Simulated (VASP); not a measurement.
# SiSeS in VASP: further runs

SiSeS is run at these levels: HSE06, r2SCAN, LDA; tasks: relaxation of cell and atoms, single point.

Everything below comes from runs of VASP 6.6.1. Logs are shortened: lines on timing, memory, paths and dates and some standing lists are left out, and cuts for length are marked.

## (1) The cell of the first run

The cell holds a slab with vacuum, 3 atoms: a = 3.335 Å, b = 3.335 Å, c = 29.572 Å, α = 90.00°, β = 90.00°, γ = 120.00°.

## (2) Relaxation of cell and atoms, HSE06

File POSCAR:

```
SiSeS
1.0
    3.3346699839      0.0000000000      0.0000000000
   -1.6673349919      2.8879089193      0.0000000000
    0.0000000000      0.0000000000     29.5719780424
Si S Se
1 1 1
Direct
    0.3333333333      0.6666666667      0.3061146310
    0.6666666667      0.3333333333      0.3544136492
    0.6666666667      0.3333333333      0.2524982330
```

File INCAR.step1:

```
PREC = Accurate
ENCUT = 600
EDIFF = 1E-5
ISMEAR = -1
SIGMA = 0.02
LREAL = False
LASPH = True
NELM = 100
ALGO = Normal
LWAVE = True
LCHARG = False
LDIPOL = True
IDIPOL = 3
DIPOL = 0.5 0.5 0.304
GGA = PE
NBANDS = 15
```

File INCAR.step2:

```
PREC = Accurate
ENCUT = 600
EDIFF = 1E-7
ISMEAR = -1
SIGMA = 0.02
LREAL = False
LASPH = True
NELM = 100
ALGO = Normal
ISIF = 3
LWAVE = False
LCHARG = False
LDIPOL = True
IDIPOL = 3
DIPOL = 0.5 0.5 0.304
GGA = PE
LHFCALC = True
HFSCREEN = 0.2079
PRECFOCK = Normal
IBRION = 2
NSW = 80
EDIFFG = -0.005
ISTART = 1
```

File KPOINTS:

```
Automatic mesh
0
Gamma
  6 6 1
```

Potentials or basis: VASP PAW PBE potentials, release 64 (Si, S, Se).

Run with:

```
cat potpaw_PBE.64/Si/POTCAR potpaw_PBE.64/S/POTCAR potpaw_PBE.64/Se/POTCAR > POTCAR
cp INCAR.step1 INCAR
mpirun -np 1 vasp_std > vasp.out
cp INCAR.step2 INCAR
mpirun -np 1 vasp_std > vasp.out
```

OUTCAR:

```text
PREC = Accurate
   ENCUT = 600
   EDIFF = 1E-7
   ISMEAR = -1
   LREAL = False
   LASPH = True
   NELM = 100
   ISIF = 3
   GGA = PE
   LHFCALC = True
   HFSCREEN = 0.2079
   PRECFOCK = Normal
   IBRION = 2
   NSW = 80
   EDIFFG = -0.005
   ISTART = 1

 ion  position               nearest neighbor table
   1  0.333  0.667  0.306-   2 2.40   2 2.40   2 2.40   3 2.49   3 2.49   3 2.49
   2  0.667  0.333  0.354-   1 2.40   1 2.40   1 2.40
   3  0.667  0.333  0.252-   1 2.49   1 2.49   1 2.49

  LATTYP: Found a hexagonal cell.
 ALAT       =     3.3346699839
 C/A-ratio  =     8.8680373726

  Lattice vectors:

 A1 = (   3.3346699839,   0.0000000000,   0.0000000000)
 A2 = (  -1.6673349919,   2.8879089193,   0.0000000000)
 A3 = (   0.0000000000,   0.0000000000,  29.5719780424)

Analysis of symmetry for initial positions (statically):
=====================================================================
 Subroutine PRICEL returns:
 Original cell was already a primitive cell.

 Routine SETGRP: Setting up the symmetry group for a
 hexagonal supercell.

 Subroutine GETGRP returns: Found  6 space group operations
 (whereof  6 operations were pure point group operations)
 out of a pool of 24 trial point group operations.

The static configuration has the point symmetry C_3v.

Analysis of symmetry for dynamics (positions and initial velocities):
=====================================================================
 Subroutine PRICEL returns:
 Original cell was already a primitive cell.

 Routine SETGRP: Setting up the symmetry group for a
 hexagonal supercell.

 Subroutine GETGRP returns: Found  6 space group operations
 (whereof  6 operations were pure point group operations)
 out of a pool of 24 trial point group operations.

The dynamic configuration has the point symmetry C_3v.

 Subroutine INISYM returns: Found  6 space group operations
 (whereof  6 operations are pure point group operations),
 and found     1 'primitive' translations

[... 130 lines left out ...]

 Free energy of the ion-electron system (eV)
  ---------------------------------------------------
  ext. energy  EPLUGINS =         0.00000000
  ---------------------------------------------------
  free energy    TOTEN  =       -15.82886403 eV

  energy without entropy =      -15.82597284  energy(sigma->0) =      -15.82741843

------------------------ aborting loop because EDIFF is reached ----------------------------------------

  FORCE on cell =-STRESS in cart. coord.  units (eV):
  Direction    XX          YY          ZZ          XY          YZ          ZX
  --------------------------------------------------------------------------------------
  -------------------------------------------------------------------------------------
  Total       -0.8402500     -0.8402500     -0.3886318     -0.0000000     -0.0000000      0.0000000
  in kB       -4.7271824     -4.7271824     -2.1864131     -0.0000000     -0.0000000      0.0000000
  external PRESSURE =      -3.8802593 kB  Pullay stress =       0.0000000 kB
[... 98 lines left out ...]
--------------------------------------- Ionic step        4  -------------------------------------------

 number of electron      16.0000001 magnetization

------------------------ aborting loop EDIFF was not reached (unconverged)  ----------------------------

 vacuum level on the upper side and lower side of the slab       (xc-potential included)        -0.155        -0.408

  FORCE on cell =-STRESS in cart. coord.  units (eV):
  Direction    XX          YY          ZZ          XY          YZ          ZX
  --------------------------------------------------------------------------------------
  -------------------------------------------------------------------------------------
  Total        0.1590349      0.1590349     -0.3268241      0.0000000      0.0000000     -0.0000000
  in kB        0.9148834      0.9148834     -1.8801274      0.0000000      0.0000000     -0.0000000
  external PRESSURE =      -0.0167868 kB  Pullay stress =       0.0000000 kB
[... 98 lines left out ...]
--------------------------------------- Ionic step        7  -------------------------------------------

 number of electron      16.0000001 magnetization

 dipolmoment           0.000000     -0.000000      0.013102 electrons x Angstroem

 Free energy of the ion-electron system (eV)
  ---------------------------------------------------
  ext. energy  EPLUGINS =         0.00000000
  ---------------------------------------------------
  free energy    TOTEN  =       -15.83992180 eV

  energy without entropy =      -15.83779618  energy(sigma->0) =      -15.83885899

 E-fermi :  -2.9965     XC(G=0):  -2.0027

 val. band max:       -3.0103105891   @ k =   0.5000   0.0000   0.0000
 cond. band min:      -2.8228248579   @ k =   0.0000   0.0000   0.0000
 fundamental gap:      0.1874857311
 Fermi energy:        -2.9964578231

 k-point     1 :       0.0000    0.0000    0.0000
  band No.  band energies     occupation
      1     -21.0744      2.00000
      2     -18.7878      2.00000
      3     -11.3988      2.00000
      4      -6.4759      2.00000
      5      -5.2071      2.00000
      6      -5.2071      2.00000
      7      -2.8228      0.00034
      8      -2.8228      0.00034
      9      -1.0842      0.00000
     10       1.1233      0.00000
     11       1.1233      0.00000
     12       1.5259      0.00000
[... 78 lines left out ...]
      1     -18.1774      2.00000
      2     -16.5442      2.00000
      3     -13.0841      2.00000
      4     -10.5428      2.00000
      5      -9.2943      2.00000
      6      -8.3422      2.00000
      7      -7.7001      2.00000
      8      -4.1903      2.00000
      9      -1.7195      0.00000
     10      -0.5863      0.00000
     11       3.3593      0.00000
     12       4.7781      0.00000

------------------------ aborting loop because EDIFF is reached ----------------------------------------

 vacuum level on the upper side and lower side of the slab       (xc-potential included)         0.125        -0.122

  FORCE on cell =-STRESS in cart. coord.  units (eV):
  Direction    XX          YY          ZZ          XY          YZ          ZX
  --------------------------------------------------------------------------------------
  -------------------------------------------------------------------------------------
  Total       -0.0146613     -0.0146613     -0.0091421     -0.0000000      0.0000000     -0.0000000
  in kB       -0.0842005     -0.0842005     -0.0525033     -0.0000000      0.0000000     -0.0000000
  external PRESSURE =      -0.0736348 kB  Pullay stress =       0.0000000 kB
[... 18 lines left out ...]
  FREE ENERGIE OF THE ION-ELECTRON SYSTEM (eV)
  ---------------------------------------------------
  free  energy   TOTEN  =       -15.8399218019 eV

  energy  without entropy=      -15.8377961769  energy(sigma->0) =      -15.83885899

 reached required accuracy - stopping structural energy minimisation

 vacuum level on the upper side and lower side of the slab         2.443         2.192
```

OUTCAR.step1:

```text
PREC = Accurate
   ENCUT = 600
   EDIFF = 1E-5
   ISMEAR = -1
   LREAL = False
   LASPH = True
   NELM = 100
   GGA = PE

[... 332 lines left out ...]
      1.66733      0.96264     10.48071         0.000000     -0.000000      0.229399
      1.66733      0.96264      7.46687         0.000000     -0.000000     -0.636070
 -----------------------------------------------------------------------------------
    total drift:                               -0.000000     -0.000000     -0.000123

  FREE ENERGIE OF THE ION-ELECTRON SYSTEM (eV)
  ---------------------------------------------------
  free  energy   TOTEN  =       -12.9798824796 eV

  energy  without entropy=      -12.9764169795  energy(sigma->0) =      -12.97814973

 vacuum level on the upper side and lower side of the slab         2.467         2.083
```

Run time: 2.1 h. Hardware: 1 thread of AMD EPYC 9R45 (Zen 5), shared host; peak memory 0.62 GiB.

Results:

```yaml
Free_energy: -15.8399 eV
Relaxed_cell: a = 3.303 Å, b = 3.303 Å, c = 29.521 Å, α = 90.00°, β = 90.00°, γ = 120.00°
Space_group_after_relaxing_to_0.1_Å: P3m1 (No. 156)
Energy_gained_by_relaxing: 3.7 meV/atom
Ionic_steps: 7
Band_gap_on_the_k_mesh: zero (bands 8 and 9 overlap by 0.19 eV)
```

Step by step:
```
step  energy change (eV)  largest force (eV/Å)  pressure (GPa)  volume (Å³)
   1              0.0000                0.2581           -0.39       284.78
   2             -0.0065                0.2882            0.30       275.41
   3             -0.0102                0.1511            0.04       278.83
   4             -0.0101                0.1364            0.00       278.51
   5             -0.0110                0.0106            0.01       278.68
   6             -0.0110                0.0134            0.01       278.68
   7             -0.0111                0.0015           -0.01       278.98
```

Final structure:
```cif
data_structure
_symmetry_space_group_name_H-M 'P 1'
_symmetry_Int_Tables_number 1
_cell_length_a 3.3033
_cell_length_b 3.3033
_cell_length_c 29.5210
_cell_angle_alpha 90.000
_cell_angle_beta 90.000
_cell_angle_gamma 120.000
_cell_volume 278.98
loop_
_atom_site_label
_atom_site_type_symbol
_atom_site_fract_x
_atom_site_fract_y
_atom_site_fract_z
_atom_site_occupancy
Si1 Si 0.33333 0.66667 0.30645 1
S1 S 0.66667 0.33333 0.35419 1
Se1 Se 0.66667 0.33333 0.25239 1
```

Caveat: the k points lie up to 0.37 Å⁻¹ apart in the final cell; the relaxation moved the vacuum too, so the length across it says nothing of the material; the PAW data sets were made with another functional, which shifts forces and pressure a little.

## (3) Relaxation of cell and atoms, r2SCAN

This run uses another cell than the first one.

File POSCAR:

```
SiSeS
1.0
    3.3417090241      0.0000000000      0.0000000000
   -1.6708545120      2.8940049069      0.0000000000
    0.0000000000      0.0000000000     29.5719780424
Si S Se
1 1 1
Direct
    0.3333333333      0.6666666667      0.3065302521
    0.6666666667      0.3333333333      0.3548648369
    0.6666666667      0.3333333333      0.2516314242
```

File INCAR.step1:

```
PREC = Accurate
ENCUT = 600
ISMEAR = -1
SIGMA = 0.02
LREAL = F
LASPH = T
NELM = 100
LDIPOL = T
IDIPOL = 3
DIPOL = 0.5 0.5 0.304
GGA = PE
ALGO = Normal
EDIFF = 1E-4
LWAVE = T
LCHARG = F
```

File INCAR.step2:

```
PREC = Accurate
ENCUT = 600
EDIFF = 1E-6
ISMEAR = -1
SIGMA = 0.02
LREAL = F
LASPH = T
NELM = 100
ALGO = Normal
ISIF = 3
LWAVE = F
LCHARG = F
LDIPOL = T
IDIPOL = 3
DIPOL = 0.5 0.5 0.304
METAGGA = R2SCAN
LMIXTAU = T
IBRION = 2
NSW = 80
EDIFFG = -0.005
ISTART = 1
```

File KPOINTS:

```
Automatic mesh
0
Gamma
  12 12 1
```

Potentials or basis: VASP PAW PBE potentials, release 64 (Si, S, Se).

Run with:

```
cat potpaw_PBE.64/Si/POTCAR potpaw_PBE.64/S/POTCAR potpaw_PBE.64/Se/POTCAR > POTCAR
cp INCAR.step1 INCAR
mpirun -np 1 vasp_std > vasp.out
cp INCAR.step2 INCAR
mpirun -np 1 vasp_std > vasp.out
```

OUTCAR:

```text
PREC = Accurate
   ENCUT = 600
   EDIFF = 1E-6
   ISMEAR = -1
   LREAL = F
   LASPH = T
   NELM = 100
   ISIF = 3
   METAGGA = R2SCAN
   IBRION = 2
   NSW = 80
   EDIFFG = -0.005
   ISTART = 1

 ion  position               nearest neighbor table
   1  0.333  0.667  0.307-   2 2.40   2 2.40   2 2.40   3 2.52   3 2.52   3 2.52
   2  0.667  0.333  0.355-   1 2.40   1 2.40   1 2.40
   3  0.667  0.333  0.252-   1 2.52   1 2.52   1 2.52

  LATTYP: Found a hexagonal cell.
 ALAT       =     3.3417090241
 C/A-ratio  =     8.8493575680

  Lattice vectors:

 A1 = (   3.3417090241,   0.0000000000,   0.0000000000)
 A2 = (  -1.6708545120,   2.8940049069,   0.0000000000)
 A3 = (   0.0000000000,   0.0000000000,  29.5719780424)

Analysis of symmetry for initial positions (statically):
=====================================================================
 Subroutine PRICEL returns:
 Original cell was already a primitive cell.

 Routine SETGRP: Setting up the symmetry group for a
 hexagonal supercell.

 Subroutine GETGRP returns: Found  6 space group operations
 (whereof  6 operations were pure point group operations)
 out of a pool of 24 trial point group operations.

The static configuration has the point symmetry C_3v.

Analysis of symmetry for dynamics (positions and initial velocities):
=====================================================================
 Subroutine PRICEL returns:
 Original cell was already a primitive cell.

 Routine SETGRP: Setting up the symmetry group for a
 hexagonal supercell.

 Subroutine GETGRP returns: Found  6 space group operations
 (whereof  6 operations were pure point group operations)
 out of a pool of 24 trial point group operations.

The dynamic configuration has the point symmetry C_3v.

 Subroutine INISYM returns: Found  6 space group operations
[... 146 lines left out ...]
  FORCE on cell =-STRESS in cart. coord.  units (eV):
  Direction    XX          YY          ZZ          XY          YZ          ZX
  --------------------------------------------------------------------------------------
  -------------------------------------------------------------------------------------
  Total       -0.3147086     -0.3147086     -0.9860406     -0.0000000      0.0000000      0.0000000
  in kB       -1.7630754     -1.7630754     -5.5240437     -0.0000000      0.0000000      0.0000000
  external PRESSURE =      -3.0167315 kB  Pullay stress =       0.0000000 kB
[... 92 lines left out ...]
  FREE ENERGIE OF THE ION-ELECTRON SYSTEM (eV)
  ---------------------------------------------------
  free  energy   TOTEN  =       -31.0428296598 eV

  energy  without entropy=      -31.0411411045  energy(sigma->0) =      -31.04198538

[... ionic steps 4 to 8 ...]

--------------------------------------- Ionic step        9  -------------------------------------------

 number of electron      16.0000000 magnetization

------------------------ aborting loop because EDIFF is reached ----------------------------------------
[... 69 lines left out ...]
--------------------------------------- Ionic step       11  -------------------------------------------

 number of electron      16.0000000 magnetization

 dipolmoment           0.000000      0.000000      0.015626 electrons x Angstroem

 Free energy of the ion-electron system (eV)
  ---------------------------------------------------
  ext. energy  EPLUGINS =         0.00000000
  ---------------------------------------------------
  free energy    TOTEN  =       -31.04386413 eV

  energy without entropy =      -31.04275251  energy(sigma->0) =      -31.04330832

 E-fermi :  -2.9903     XC(G=0):  -2.3911

 val. band max:       -3.0175985181   @ k =   0.0833   0.0000   0.0000
 cond. band min:      -2.9246433981   @ k =   0.4167   0.0000   0.0000
 fundamental gap:      0.0929551200
 Fermi energy:        -2.9902942792

 k-point     1 :       0.0000    0.0000    0.0000
  band No.  band energies     occupation
      1     -19.7800      2.00000
      2     -17.6331      2.00000
      3     -10.6095      2.00000
      4      -5.9393      2.00000
      5      -4.9455      2.00000
      6      -4.9455      2.00000
      7      -2.8649      0.00378
      8      -2.8649      0.00378
      9      -1.4160      0.00000
     10       0.6349      0.00000
     11       0.6349      0.00000
     12       1.6152      0.00000
[... 258 lines left out ...]
      1     -17.1377      2.00000
      2     -15.6183      2.00000
      3     -12.2728      2.00000
      4      -9.8090      2.00000
      5      -8.6812      2.00000
      6      -7.7829      2.00000
      7      -7.1582      2.00000
      8      -3.8641      2.00000
      9      -1.9840      0.00000
     10      -0.7931      0.00000
     11       2.9039      0.00000
     12       4.2443      0.00000

------------------------ aborting loop because EDIFF is reached ----------------------------------------

 vacuum level on the upper side and lower side of the slab       (xc-potential included)         0.139        -0.151

  FORCE on cell =-STRESS in cart. coord.  units (eV):
  Direction    XX          YY          ZZ          XY          YZ          ZX
  --------------------------------------------------------------------------------------
  -------------------------------------------------------------------------------------
  Total       -0.0053873     -0.0053873      0.0066007     -0.0000000      0.0000000     -0.0000000
  in kB       -0.0305782     -0.0305782      0.0374658     -0.0000000      0.0000000     -0.0000000
  external PRESSURE =      -0.0078969 kB  Pullay stress =       0.0000000 kB
[... 18 lines left out ...]
  FREE ENERGIE OF THE ION-ELECTRON SYSTEM (eV)
  ---------------------------------------------------
  free  energy   TOTEN  =       -31.0438641318 eV

  energy  without entropy=      -31.0427525089  energy(sigma->0) =      -31.04330832

 reached required accuracy - stopping structural energy minimisation

 vacuum level on the upper side and lower side of the slab         2.452         2.155
```

Run time: 34 min. Hardware: 1 thread of Intel Xeon 6975P-C (Granite Rapids), shared host; peak memory 0.62 GiB.

What came out:

* Free energy: -31.0439 eV
* Relaxed cell: a = 3.334 Å, b = 3.334 Å, c = 29.328 Å, α = 90.00°, β = 90.00°, γ = 120.00°
* Space group after relaxing (to 0.1 Å): P3m1 (No. 156)
* Energy gained by relaxing: 3.0 meV/atom
* Ionic steps: 11
* Band gap on the k mesh: zero (bands 8 and 9 overlap by 0.29 eV)

The path:
| step | energy change (eV) | largest force (eV/Å) | pressure (GPa) | volume (Å³) |
| --- | --- | --- | --- | --- |
| 1 | 0.0000 | 0.3899 | -0.30 | 285.99 |
| 2 | -0.0001 | 0.4836 | 0.33 | 278.61 |
| 3 | -0.0080 | 0.1833 | 0.01 | 282.16 |
| 4 | -0.0090 | 0.0367 | 0.03 | 281.83 |
| 5 | -0.0090 | 0.0119 | 0.02 | 281.89 |
| 6 | -0.0090 | 0.0104 | -0.01 | 282.40 |
| 7 | -0.0090 | 0.0052 | 0.00 | 282.29 |
| 8 | -0.0090 | 0.0041 | 0.00 | 282.26 |
| 9 | -0.0090 | 0.0058 | 0.00 | 282.28 |
| 10 | -0.0090 | 0.0054 | 0.00 | 282.28 |
| 11 | -0.0090 | 0.0018 | 0.00 | 282.27 |

Final structure:
```
Si S Se
1.0
     3.33371    0.00000    0.00000
    -1.66685    2.88707    0.00000
     0.00000    0.00000   29.32794
Si S Se
1 1 1
Direct
  0.33333 0.66667 0.30616
  0.66667 0.33333 0.35480
  0.66667 0.33333 0.25207
```

Levels at points of the mesh, in eV from the Fermi level:
```tsv
k point	band 4	band 5	band 6	band 7	band 8	band 9	band 10	band 11	band 12
(0.00, 0.00, 0.00)	-2.95	-1.96	-1.96	0.13	0.13	1.57	3.63	3.63	4.61
(0.50, 0.00, 0.00)	-6.28	-5.27	-3.80	-1.48	-1.18	-0.17	1.55	3.88	5.25
```

Caveat: the relaxation moved the vacuum too, so the length across it says nothing of the material; the PAW data sets were made with another functional, which shifts forces and pressure a little.

(Continued in part 2 of 2.)

The gap in the log of VASP goes by the Fermi energy; the results here count the filled bands.